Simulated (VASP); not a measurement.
# PbSe (Immm) in VASP: further runs, part 2 of 2

VASP 6.6.1. The steps go on from the part before.

## 3. Single point, PBE+D3(BJ)

This run uses another cell than the first one, of 22.50 Å³/atom.

INCAR reads:

```
SYSTEM = PbSe
ALGO     = Normal         ! electronic algorithm
EDIFF    = 1E-7           ! SCF threshold, eV
ENCUT    = 520            ! plane-wave cutoff, eV
GGA      = PE             ! functional
ISIF     = 2              ! what is computed and relaxed
ISMEAR   = 0              ! smearing method
IVDW     = 12             ! dispersion correction
LASPH    = .True.         ! aspherical terms in the spheres
LCHARG   = .True.         ! write CHGCAR
LELF     = .True.         ! ELF
LREAL    = .False.        ! projectors in reciprocal space
LVHAR    = .True.       
LWAVE    = .False.        ! write WAVECAR
NBANDS   = 17             ! bands
NELM     = 80             ! most SCF steps
PREC     = Accurate       ! precision mode
SIGMA    = 0.03           ! smearing width, eV
```

KPOINTS reads:

```
k-points
0
Gamma
  10 10 10
  0 0 0
```

POSCAR reads:

```
PbSe
1.0
   -0.3373796071      2.7297077303      3.0670873374
    2.7297077303     -0.3373796071      3.0670873374
    2.3923281232      2.3923281232      0.0000000000
Pb Se
1 1
Direct
    0.0000000000      0.0000000000      0.0000000000
    0.5000000000      0.5000000000      0.5000000000
```

Potentials or basis: VASP PAW PBE potentials, release 64 (Pb_d, Se).

On the command line:

```bash
cat potpaw_PBE.64/Pb_d/POTCAR potpaw_PBE.64/Se/POTCAR > POTCAR
mpirun -np 1 vasp_std > vasp.out
```

Wall time 54 s (1 thread of Intel Xeon 6975P-C (Granite Rapids), shared host); peak memory 0.28 GiB.

The run converged. Its results:

```yaml
Free_energy: -7.8060 eV
Pressure: 21.4 GPa
Band_gap_on_the_k_mesh: zero (bands 10 and 11 overlap by 1.66 eV)
Dispersion_energy_per_atom: -0.472 eV
```

Stress tensor (GPa, compression positive):
```
31.06  0.67  0.00
 0.67 31.06  0.00
 0.00  0.00  2.13
```

Levels at points of the mesh, in eV from the Fermi level:
```tsv
k point	band 6	band 7	band 8	band 9	band 10	band 11	band 12	band 13	band 14	band 15
(0.00, 0.00, 0.00)	-15.65	-6.09	-4.50	-2.45	-1.32	3.06	4.73	6.41	7.16	7.36
(0.50, 0.00, 0.00)	-14.28	-10.94	-2.71	-0.72	-0.67	1.59	2.81	3.92	7.34	9.36
(0.50, 0.50, 0.00)	-13.76	-7.55	-6.85	-5.86	-2.31	4.32	6.03	7.78	7.94	12.57
(0.00, 0.00, 0.50)	-13.59	-9.55	-2.44	-2.41	-1.17	-0.35	0.67	0.83	8.54	8.80
(0.50, 0.00, 0.50)	-12.61	-7.64	-6.99	-5.43	-3.88	2.81	5.09	5.17	8.33	10.84
```

Caveat: the stress differs along the axes, from 2 to 31 GPa; spin-orbit coupling is left out, which moves the levels of the heavy elements.

## 4. Single point, PBE+D3(BJ)

This run uses another cell than the first one, of 35.20 Å³/atom.

INCAR reads:

```
PREC = Accurate
ENCUT = 520
EDIFF = 1E-6
ISMEAR = 0
SIGMA = 0.03
LREAL = False
LASPH = True
NELM = 60
ALGO = Normal
ISIF = 2
LWAVE = False
LCHARG = False
GGA = PE
IVDW = 12
NBANDS = 17
```

KPOINTS reads:

```
regular mesh
0
Gamma
  10 10 10
```

POSCAR reads:

```
PbSe
1.0
   -0.3373796071      3.4044669445      3.0670873374
    3.4044669445     -0.3373796071      3.0670873374
    3.0670873374      3.0670873374      0.0000000000
Pb Se
1 1
Direct
    0.0000000000      0.0000000000      0.0000000000
    0.5000000000      0.5000000000      0.5000000000
```

Potentials or basis: VASP PAW PBE potentials, release 64 (Pb_d, Se).

On the command line:

```bash
cat potpaw_PBE.64/Pb_d/POTCAR potpaw_PBE.64/Se/POTCAR > POTCAR
mpirun -np 1 vasp_std > vasp.out
```

OUTCAR:

```text
PREC = Accurate
   ENCUT = 520
   EDIFF = 1E-6
   ISMEAR = 0
   LREAL = False
   LASPH = True
   NELM = 60
   ISIF = 2
   GGA = PE
   IVDW = 12
 IVDW          = 12

 ion  position               nearest neighbor table
   1  0.000  0.000  0.000-   2 3.07   2 3.07   2 3.42   2 3.42   2 3.42   2 3.42
   2  0.500  0.500  0.500-   1 3.07   1 3.07   1 3.42   1 3.42   1 3.42   1 3.42

  LATTYP: Found a body centered orthorhombic cell.
 ALAT       =     4.3375165095
 B/A-ratio  =     1.2200000000
 C/A-ratio  =     1.4142135624

  Lattice vectors:

 A1 = (   0.3373796071,  -3.4044669445,  -3.0670873374)
 A2 = (  -0.3373796071,   3.4044669445,  -3.0670873374)
 A3 = (   3.4044669445,  -0.3373796071,   3.0670873374)

Analysis of symmetry for initial positions (statically):
=====================================================================
 Subroutine PRICEL returns:
 Original cell was already a primitive cell.

 Routine SETGRP: Setting up the symmetry group for a
 body centered orthorhombic supercell.

 Subroutine GETGRP returns: Found  8 space group operations
 (whereof  8 operations were pure point group operations)
 out of a pool of  8 trial point group operations.

[... 164 lines left out ...]

 val. band max:        2.9341686570   @ k =  -0.0000  -0.0000   0.5000
 cond. band min:       2.9575005552   @ k =   0.5000   0.0000   0.0000
 fundamental gap:      0.0233318982
 Fermi energy:         2.9458530723

 k-point     1 :       0.0000    0.0000    0.0000
  band No.  band energies     occupation
      1     -13.9446      2.00000
      2     -13.9174      2.00000
      3     -13.8794      2.00000
      4     -13.8545      2.00000
      5     -13.8376      2.00000
      6      -9.2900      2.00000
[... 457 lines left out ...]
      4     -13.8668      2.00000
      5     -13.8339      2.00000
      6      -8.5478      2.00000
[... 9 lines left out ...]
     16      13.1197      0.00000
     17      14.0197      0.00000

 [... further k-points ...]

------------------------ aborting loop because EDIFF is reached ----------------------------------------

 Edisp (eV)   -0.64823

 E8    (eV) :    -0.3049

  FORCE on cell =-STRESS in cart. coord.  units (eV):
  Direction    XX          YY          ZZ          XY          YZ          ZX
  --------------------------------------------------------------------------------------
  -------------------------------------------------------------------------------------
  Total      -3.23111    -3.23111    -1.12289     1.26269    -0.00000    -0.00000
  in kB     -73.53508   -73.53508   -25.55530    28.73695    -0.00000    -0.00000
  external pressure =      -57.54 kB  Pullay stress =        0.00 kB

 VOLUME and BASIS-vectors are now :
 -----------------------------------------------------------------------------
  energy-cutoff  :      520.00
  volume of cell :       70.40
      direct lattice vectors                 reciprocal lattice vectors
    -0.337379607  3.404466945  3.067087337    -0.133623865  0.133623865  0.163021116
     3.404466945 -0.337379607  3.067087337     0.133623865 -0.133623865  0.163021116
     3.067087337  3.067087337  0.000000000     0.163021116  0.163021116 -0.163021116

 POSITION                                       TOTAL-FORCE (eV/Angst)
 -----------------------------------------------------------------------------------
      0.00000      0.00000      0.00000        -0.000000     -0.000000      0.000000
      3.06709      3.06709      3.06709         0.000000      0.000000     -0.000000
 -----------------------------------------------------------------------------------
    total drift:                                0.000000      0.000000      0.000000

  FREE ENERGIE OF THE ION-ELECTRON SYSTEM (eV)
  ---------------------------------------------------
  free  energy   TOTEN  =        -8.4525207701 eV

  energy  without entropy=       -8.4524623909  energy(sigma->0) =       -8.45249158
```

Wall time 85 s (1 thread of Intel Xeon 6975P-C (Granite Rapids), shared host); peak memory 0.35 GiB.

What came out:

| Quantity | Value |
| --- | --- |
| Free energy | -8.4525 eV |
| Pressure | -5.8 GPa |
| Band gap on the k mesh | zero (bands 10 and 11 overlap by 0.02 eV) |
| Dispersion energy per atom | -0.324 eV |

Caveat: the cell stands under tension; semilocal functionals underestimate gaps, and a narrow one can read as zero; spin-orbit coupling is left out, which moves the levels of the heavy elements.

## 5. The runs side by side

| cell | gap on the mesh (eV) | pressure (GPa) |
| --- | --- | --- |
| a = 4.533, b = 4.533, c = 4.218 Å, angles 62.3, 62.3, 69.6°, 2 atoms | none | -4.9 |
| a = 4.120, b = 4.120, c = 3.383 Å, angles 65.8, 65.8, 63.5°, 2 atoms | none | 21.4 |
| a = 4.595, b = 4.595, c = 4.338 Å, angles 61.8, 61.8, 70.3°, 2 atoms | none | -5.8 |

Alike in all rows: task single point; level PBE+D3(BJ); potentials or basis VASP PAW PBE potentials, release 64 (Pb_d, Se); no spin polarisation; k mesh 10 × 10 × 10; cutoff (eV) 520; smearing gaussian 0.03 eV.

Caveats: spin-orbit coupling is left out, which moves the levels of the heavy elements; the cell stands under tension (at least some runs); semilocal functionals underestimate gaps, and a narrow one can read as zero (at least some runs); the stress differs along the axes, from 2 to 31 GPa (at least some runs).

Total energies depend on the potentials used, so only differences within one code and one set of settings carry meaning.

The gap in the log of VASP goes by the Fermi energy; the results here count the filled bands.